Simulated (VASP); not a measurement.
# HgTe (Fm-3m) in VASP: further runs

HgTe is run at these levels: LDA, PBE; tasks: vibrations by perturbation theory, elastic constants.

All numbers are computed with VASP 6.6.1; they aren't measurements. Logs are shortened: lines on timing, memory, paths and dates and some standing lists are left out, and cuts for length are marked.

### Step 1. The cell of the first run

It takes space group Fm-3m (No. 225, cubic). Conventional cell: a = 6.360 Å, b = 6.360 Å, c = 6.360 Å, α = 90.00°, β = 90.00°, γ = 90.00°. Within 4.2 Å of Hg (site symmetry m-3m) lie 6 Te at 3.18 Å. Te (site symmetry m-3m) has 6 Hg at 3.18 Å within 4.2 Å.

### Step 2. Vibrations by perturbation theory, LDA

INCAR reads:

```
SYSTEM = HgTe
PREC = Accurate
ENCUT = 520
EDIFF = 1E-8
ISMEAR = -1
SIGMA = 0.05
LREAL = .False.
LASPH = .True.
NELM = 80
ALGO = Normal
ISIF = 2
LWAVE = .False.
LCHARG = .False.
IBRION = 8
NSW = 1
```

KPOINTS reads:

```
regular mesh
0
Gamma
  5 5 5
  0 0 0
```

POSCAR reads:

```
HgTe
1.0
    0.0000000000      3.1800000000      3.1800000000
    3.1800000000      0.0000000000      3.1800000000
    3.1800000000      3.1800000000      0.0000000000
Hg Te
1 1
Direct
    0.0000000000      0.0000000000      0.0000000000
    0.5000000000      0.5000000000      0.5000000000
```

Potentials or basis: VASP PAW LDA potentials, release 64 (Hg, Te).

Run with:

```sh
$ cat potpaw_LDA.64/Hg/POTCAR potpaw_LDA.64/Te/POTCAR > POTCAR
$ mpirun -np 1 vasp_std > vasp.out
```

OUTCAR:

```text
SYSTEM = HgTe
   PREC = Accurate
   ENCUT = 520
   EDIFF = 1E-8
   ISMEAR = -1
   LREAL = .False.
   LASPH = .True.
   NELM = 80
   ISIF = 2
   IBRION = 8
   NSW = 1

 ion  position               nearest neighbor table
   1  0.000  0.000  0.000-   2 3.18   2 3.18   2 3.18   2 3.18   2 3.18   2 3.18
   2  0.500  0.500  0.500-   1 3.18   1 3.18   1 3.18   1 3.18   1 3.18   1 3.18

  LATTYP: Found a face centered cubic cell.
 ALAT       =     6.3600000000

  Lattice vectors:

 A1 = (   0.0000000000,   3.1800000000,   3.1800000000)
 A2 = (   3.1800000000,   0.0000000000,   3.1800000000)
 A3 = (   3.1800000000,   3.1800000000,   0.0000000000)

Analysis of symmetry for initial positions (statically):
=====================================================================
 Subroutine PRICEL returns:
 Original cell was already a primitive cell.

 Routine SETGRP: Setting up the symmetry group for a
 face centered cubic supercell.

 Subroutine GETGRP returns: Found 48 space group operations
 (whereof 48 operations were pure point group operations)
 out of a pool of 48 trial point group operations.

The static configuration has the point symmetry O_h .

Analysis of symmetry for dynamics (positions and initial velocities):
=====================================================================
 Subroutine PRICEL returns:
 Original cell was already a primitive cell.

 Routine SETGRP: Setting up the symmetry group for a
 face centered cubic supercell.

 Subroutine GETGRP returns: Found 48 space group operations
 (whereof 48 operations were pure point group operations)
 out of a pool of 48 trial point group operations.

The dynamic configuration has the point symmetry O_h .

 Subroutine INISYM returns: Found 48 space group operations
 (whereof 48 operations are pure point group operations),
 and found     1 'primitive' translations

----------------------------------------------------------------------------------------

                                     Primitive cell

  volume of cell :      64.3149

  direct lattice vectors                    reciprocal lattice vectors
     0.000000000  3.180000000  3.180000000    -0.157232704  0.157232704  0.157232704
     3.180000000  0.000000000  3.180000000     0.157232704 -0.157232704  0.157232704
     3.180000000  3.180000000  0.000000000     0.157232704  0.157232704 -0.157232704

  length of vectors
     4.497199128  4.497199128  4.497199128     0.272335033  0.272335033  0.272335033

  position of ions in fractional coordinates (direct lattice)
     0.000000000  0.000000000  0.000000000
     0.500000000  0.500000000  0.500000000

  ion indices of the primitive-cell ions
   primitive index   ion index
                 1           1
                 2           2

----------------------------------------------------------------------------------------

 KPOINTS: regular mesh

Automatic generation of k-mesh.
 Grid dimensions read from file:
 generate k-points for:    5    5    5

 Generating k-lattice:

  Cartesian coordinates                     Fractional coordinates (reciprocal lattice)
    -0.031446541  0.031446541  0.031446541     0.200000000  0.000000000  0.000000000
     0.031446541 -0.031446541  0.031446541     0.000000000  0.200000000  0.000000000
     0.031446541  0.031446541 -0.031446541     0.000000000  0.000000000  0.200000000

  Length of vectors
     0.054467007  0.054467007  0.054467007

  Shift w.r.t. Gamma in fractional coordinates (k-lattice)
[... 67 lines left out ...]
   LRPA    =     F    only Hartree local field effects (RPA)
 non-spin polarized calculation
  energy-cutoff  :      520.00
  volume of cell :       64.31
 maximum number of plane-waves:      1759
 NGX is ok and might be reduce to    36
   NGX = 17   NGY = 17   NGZ = 17

--------------------------------------- Ionic step        1  -------------------------------------------

 number of electron      17.9999998 magnetization

 Free energy of the ion-electron system (eV)
  ---------------------------------------------------
  ext. energy  EPLUGINS =         0.00000000
  ---------------------------------------------------
  free energy    TOTEN  =        -4.60199157 eV

  energy without entropy =       -4.58972720  energy(sigma->0) =       -4.59585939

 E-fermi :   2.9814     XC(G=0):  -9.5718

 val. band max:        2.5768486758   @ k =   0.2000   0.0000   0.0000
 cond. band min:       2.9850158289   @ k =   0.4000   0.0000   0.0000
 fundamental gap:      0.4081671531
 Fermi energy:         2.9813600350

 k-point     1 :       0.0000    0.0000    0.0000
  band No.  band energies     occupation
      1      -8.3958      2.00000
      2      -3.3988      2.00000
      3      -3.3988      2.00000
      4      -3.3447      2.00000
      5      -3.3447      2.00000
      6      -3.3447      2.00000
      7       1.3912      2.00000
      8       2.3616      1.99999
      9       2.3616      1.99999
     10       2.3616      1.99999
     11      10.2496      0.00000
     12      10.2496      0.00000
     13      10.2498      0.00000
[... 132 lines left out ...]
      2      -3.5306      2.00000
      3      -3.3766      2.00000
      4      -3.3472      2.00000
      5      -3.1955      2.00000
      6      -3.0707      2.00000
      7      -1.2822      2.00000
      8       0.5904      2.00000
      9       0.9562      2.00000
     10       4.0732      0.00000
     11       7.4795      0.00000
     12       8.9500      0.00000
     13       9.8563      0.00000

------------------------ aborting loop because EDIFF is reached ----------------------------------------

  FORCE on cell =-STRESS in cart. coord.  units (eV):
  Direction    XX          YY          ZZ          XY          YZ          ZX
  --------------------------------------------------------------------------------------
  -------------------------------------------------------------------------------------
  Total       -3.0390478     -3.0390478     -3.0390478     -0.0000000      0.0000000     -0.0000000
  in kB      -75.7071269    -75.7071269    -75.7071269     -0.0000000      0.0000000     -0.0000000
  external PRESSURE =     -75.7071269 kB  Pullay stress =       0.0000000 kB

 VOLUME and BASIS-vectors are now :
 -----------------------------------------------------------------------------
  energy-cutoff  :      520.00
  volume of cell :       64.31
      direct lattice vectors                 reciprocal lattice vectors
     0.000000000  3.180000000  3.180000000    -0.157232704  0.157232704  0.157232704
     3.180000000  0.000000000  3.180000000     0.157232704 -0.157232704  0.157232704
     3.180000000  3.180000000  0.000000000     0.157232704  0.157232704 -0.157232704

 POSITION                                       TOTAL-FORCE (eV/Angst)
 -----------------------------------------------------------------------------------
      0.00000      0.00000      0.00000         0.000000     -0.000000      0.000000
      3.18000      3.18000      3.18000         0.000000      0.000000     -0.000000
 -----------------------------------------------------------------------------------
    total drift:                               -0.000000      0.000000      0.000000

  FREE ENERGIE OF THE ION-ELECTRON SYSTEM (eV)
  ---------------------------------------------------
  free  energy   TOTEN  =        -4.6019915697 eV

  energy  without entropy=       -4.5897272029  energy(sigma->0) =       -4.59585939

[... ionic steps 2 to 3 ...]

--------------------------------------- Ionic step        4  -------------------------------------------

------------------------ aborting loop because EDIFF is reached ----------------------------------------

[... ionic steps 5 to 6 ...]

--------------------------------------- Ionic step        7  -------------------------------------------

 Free energy of the ion-electron system (eV)
  ---------------------------------------------------
  ---------------------------------------------------
  free energy    TOTEN  =        -0.04717100 eV

  energy without entropy =       -0.04717100

------------------------ aborting loop because EDIFF is reached ----------------------------------------

 INTERNAL STRAIN TENSOR  FOR ION    2  DIRECTION 1   (eV/Angst):
 -----------------------------------------------------------------------------
    -0.04556 -0.00000  0.00000
     0.00000  0.03580  0.00000
     0.00000  0.00000  0.03580

 INTERNAL STRAIN TENSOR FOR ION    2 for displacements in x,y,z  (eV/Angst):
          X           Y           Z          XY          YZ          ZX
  --------------------------------------------------------------------------------
  x     0.00000     0.00000     0.00000     0.00000     0.00000     0.00000
  y     0.00000     0.00000     0.00000     0.00000     0.00000     0.00000
  z     0.00000     0.00000     0.00000     0.00000     0.00000     0.00000

 SECOND DERIVATIVES (NOT SYMMETRIZED)
 ------------------------------------
               1X          1Y          1Z          2X          2Y          2Z
  1X    -0.251113    0.000000    0.000000    0.251113    0.000000    0.000000
  1Y     0.000000   -0.251113    0.000000    0.000000    0.251113    0.000000
  1Z     0.000000    0.000000   -0.251113    0.000000    0.000000    0.251113
  2X     0.257127    0.000000    0.000000   -0.257127    0.000000    0.000000
  2Y     0.000000    0.257127    0.000000    0.000000   -0.257127    0.000000
  2Z     0.000000    0.000000    0.257127    0.000000    0.000000   -0.257127

 Eigenvectors and eigenvalues of the dynamical matrix
 ----------------------------------------------------

   1 f  =    0.893575 THz     5.614495 2PiTHz   29.806443 cm-1     3.695526 meV
             X         Y         Z           dx          dy          dz
      0.000000  0.000000  0.000000     0.619030    0.000000   -0.000000
      3.180000  3.180000  3.180000    -0.785368   -0.000000   -0.000000
[... 21 lines left out ...]
   6 f/i=    0.005141 THz     0.032302 2PiTHz    0.171484 cm-1     0.021261 meV
             X         Y         Z           dx          dy          dz
      0.000000  0.000000  0.000000     0.061558    0.386185    0.681083
      3.180000  3.180000  3.180000     0.048520    0.304392    0.536832

--------------------------------------------------------------------------------------------------------

 ELASTIC MODULI CONTR FROM IONIC RELAXATION (kBar)
 Direction    XX          YY          ZZ          XY          YZ          ZX
 --------------------------------------------------------------------------------
 XX           0.0000      0.0000      0.0000      0.0000      0.0000      0.0000
 YY           0.0000      0.0000      0.0000      0.0000      0.0000      0.0000
 ZZ           0.0000      0.0000      0.0000      0.0000      0.0000      0.0000
 XY           0.0000      0.0000      0.0000      0.0000      0.0000      0.0000
 YZ           0.0000      0.0000      0.0000      0.0000      0.0000      0.0000
 ZX           0.0000      0.0000      0.0000      0.0000      0.0000      0.0000
 --------------------------------------------------------------------------------
```

Run time: 26 s. Hardware: 1 thread of Intel Xeon 6975P-C (Granite Rapids), shared host; peak memory 0.22 GiB.

Results:

* Highest phonon frequency at Γ, LO-TO splitting left out: 30 cm⁻¹

Phonon frequencies in cm⁻¹ (negative: imaginary):
```csv
q point,frequencies
"(0.000, 0.000, 0.000)",0 0 0 30 30 30
```

Caveat: the cell stands under pressure or tension, which shifts response properties; spin-orbit coupling is left out, which moves the levels of the heavy elements.

### Step 3. Vibrations by perturbation theory, PBE

INCAR: that of step 2 with these lines changed.

```diff
@@ -8,3 +8,3 @@
 LASPH = .True.
-NELM = 80
+NELM = 100
 ALGO = Normal
@@ -13,2 +13,4 @@
 LCHARG = .False.
+GGA = PE
+NBANDS = 16
 IBRION = 8
```

KPOINTS reads:

```
Automatic mesh
0
Gamma
  5 5 5
  0 0 0
```

POSCAR is that of step 2.

Potentials or basis: VASP PAW PBE potentials, release 64 (Hg, Te).

Run with:

```sh
$ cat potpaw_PBE.64/Hg/POTCAR potpaw_PBE.64/Te/POTCAR > POTCAR
$ mpirun -np 1 vasp_std > vasp.out
```

OUTCAR:

```text
SYSTEM = HgTe
   PREC = Accurate
   ENCUT = 520
   EDIFF = 1E-8
   ISMEAR = -1
   LREAL = .False.
   LASPH = .True.
   NELM = 100
   ISIF = 2
   GGA = PE
   IBRION = 8
   NSW = 1

 ion  position               nearest neighbor table
   1  0.000  0.000  0.000-   2 3.18   2 3.18   2 3.18   2 3.18   2 3.18   2 3.18
   2  0.500  0.500  0.500-   1 3.18   1 3.18   1 3.18   1 3.18   1 3.18   1 3.18

  LATTYP: Found a face centered cubic cell.
 ALAT       =     6.3600000000

  Lattice vectors:
[... 429 lines left out ...]
               1X          1Y          1Z          2X          2Y          2Z
  1X    -0.614161    0.000000    0.000000    0.614161    0.000000    0.000000
  1Y     0.000000   -0.614161    0.000000    0.000000    0.614161    0.000000
  1Z     0.000000    0.000000   -0.614161    0.000000    0.000000    0.614161
  2X     0.620298    0.000000    0.000000   -0.620298    0.000000    0.000000
  2Y     0.000000    0.620298    0.000000    0.000000   -0.620298    0.000000
  2Z     0.000000    0.000000    0.620298    0.000000    0.000000   -0.620298

 Eigenvectors and eigenvalues of the dynamical matrix
 ----------------------------------------------------

   1 f  =    1.391547 THz     8.743348 2PiTHz   46.417012 cm-1     5.754973 meV
             X         Y         Z           dx          dy          dz
      0.000000  0.000000  0.000000     0.620330    0.039914   -0.006193
      3.180000  3.180000  3.180000    -0.781645   -0.050293    0.007803
[... 21 lines left out ...]
   6 f/i=    0.003368 THz     0.021165 2PiTHz    0.112360 cm-1     0.013931 meV
             X         Y         Z           dx          dy          dz
      0.000000  0.000000  0.000000     0.110563   -0.023045    0.775116
      3.180000  3.180000  3.180000     0.087745   -0.018289    0.615148

--------------------------------------------------------------------------------------------------------

 ELASTIC MODULI CONTR FROM IONIC RELAXATION (kBar)
 Direction    XX          YY          ZZ          XY          YZ          ZX
 --------------------------------------------------------------------------------
 XX           0.0000      0.0000      0.0000      0.0000      0.0000      0.0000
 YY           0.0000      0.0000      0.0000      0.0000      0.0000      0.0000
 ZZ           0.0000      0.0000      0.0000      0.0000      0.0000      0.0000
 XY           0.0000      0.0000      0.0000      0.0000      0.0000      0.0000
 YZ           0.0000      0.0000      0.0000      0.0000      0.0000      0.0000
 ZX           0.0000      0.0000      0.0000      0.0000      0.0000      0.0000
 --------------------------------------------------------------------------------
```

OSZICAR:

```text
N       E                     dE             d eps       ncg     rms          rms(c)
DAV:   1     0.104646426137E+03    0.10465E+03   -0.81405E+03   320   0.978E+02
DAV:   2    -0.404837862766E-02   -0.10465E+03   -0.97427E+02   392   0.228E+02
DAV:   3    -0.344840421705E+01   -0.34444E+01   -0.34363E+01   360   0.423E+01
[... 40 lines left out ...]
RMM:   6    -0.463792529453E-01   -0.55432E-05   -0.60165E-08   956   0.150E-03    0.501E-04
RMM:   7    -0.463807809595E-01   -0.15280E-05   -0.14181E-08   909   0.343E-04    0.110E-04
RMM:   8    -0.463809762229E-01   -0.19526E-06   -0.52104E-09   972   0.140E-04    0.398E-05
RMM:   9    -0.463807812438E-01    0.19498E-06   -0.38951E-09   978   0.367E-05    0.591E-06
RMM:  10    -0.463808082101E-01   -0.26966E-07   -0.11758E-08   914   0.102E-05    0.302E-06
RMM:  11    -0.463808067510E-01    0.14592E-08   -0.10619E-08   866   0.330E-06    0.124E-06
 Linear response finished
```

stdout:

```text
POSCAR found type information on POSCAR HgTe
 POSCAR found :  2 types and       2 ions
 scaLAPACK will be used
 LDA part: xc-table for (Slater+PW92), standard interpolation
 POSCAR, INCAR and KPOINTS ok, starting setup
 FFT: planning ... GRIDC
 FFT: planning ... GRID_SOFT
 FFT: planning ... GRID
 WAVECAR not read
 entering main loop
 Linear response reoptimize wavefunctions to high precision
 Linear response DOF=           2
 Linear response progress:
 first order change of Fermi-energy  -0.30919E-03
 force on displaced ion       1 direction 1 :  -0.614   0.000   0.000
 Linear response progress:
 first order change of Fermi-energy   0.11932E-02
 force on displaced ion       2 direction 1 :  -0.620   0.000   0.000
 Linear response finished
```

It took 43 s on 1 thread of Intel Xeon 6975P-C (Granite Rapids), shared host; peak memory 0.26 GiB.

Results:

| Property | Result |
| --- | --- |
| Highest phonon frequency at Γ, LO-TO splitting left out | 46 cm⁻¹ |

Phonon frequencies in cm⁻¹ (negative: imaginary):
| q point | frequencies |
| --- | --- |
| (0.000, 0.000, 0.000) | 0 0 0 46 46 46 |

Caveat: the cell stands under pressure or tension, which shifts response properties; spin-orbit coupling is left out, which moves the levels of the heavy elements.

### Step 4. Elastic constants, LDA

INCAR reads:

```
PREC = Accurate
ENCUT = 600
EDIFF = 1E-8
ISMEAR = -1
SIGMA = 0.05
LREAL = F
LASPH = T
NELM = 60
ALGO = Normal
ISIF = 3
LWAVE = F
LCHARG = F
GGA = CA
IBRION = 6
NFREE = 2
POTIM = 0.015
NSW = 1
```

KPOINTS reads:

```
Automatic mesh
0
Gamma
  5 5 5
```

POSCAR is that of step 3.

Potentials or basis: VASP PAW LDA potentials, release 64 (Hg, Te).

Run with:

```sh
$ cat potpaw_LDA.64/Hg/POTCAR potpaw_LDA.64/Te/POTCAR > POTCAR
$ mpirun -np 1 vasp_std > vasp.out
```

Run time: 1.8 min. Hardware: 1 thread of Intel Xeon 6975P-C (Granite Rapids), shared host; peak memory 0.22 GiB.

The run converged. Its results:

| Quantity | Value |
| --- | --- |
| Elastic constants C11, C12, C44 | 19, 19, 13 GPa |
| Voigt bulk modulus | 19 GPa |
| Highest phonon frequency at Γ, LO-TO splitting left out | 30 cm⁻¹ |

Phonon frequencies in cm⁻¹ (negative: imaginary):
| q point | frequencies |
| --- | --- |
| (0.000, 0.000, 0.000) | 0 0 0 30 30 30 |

Elastic tensor in Voigt notation (GPa, in the Cartesian axes of the cell as first typed):
```
19 19 19  0  0  0
19 19 19  0  0  0
19 19 19  0  0  0
 0  0  0 13  0  0
 0  0  0  0 13  0
 0  0  0  0  0 13
```

Clamped-ion elastic tensor (GPa):
```
19 19 19  0  0  0
19 19 19  0  0  0
19 19 19  0  0  0
 0  0  0 13  0  0
 0  0  0  0 13  0
 0  0  0  0  0 13
```

On the elastic constants: the cell is under a tension of 7.5 GPa (a pressure of −7.5 GPa), the mean of the first three numbers on OUTCAR's first "in kB" line. That line isn't among those quoted here. VASP's IBRION = 6 tables leave the pressure out of the nine constants of the upper-left block (C11, C12, …, C33). This is a convention, and it matters only for a stressed cell: the moduli and the test of stability need the slopes of stress against strain, which include it. So 7.5 GPa was taken from those nine, and the others, such as C44, are unchanged. That makes C11 19 GPa in place of 26, and the Voigt bulk modulus 19 GPa in place of 27.

Caveat: the cell is under stress, which shifts elastic constants; the elastic tensor has a negative eigenvalue, so either the cell is unstable as it stands or the mesh is too thin; spin-orbit coupling is left out, which moves the levels of the heavy elements.

(Continued in part 2 of 2.)
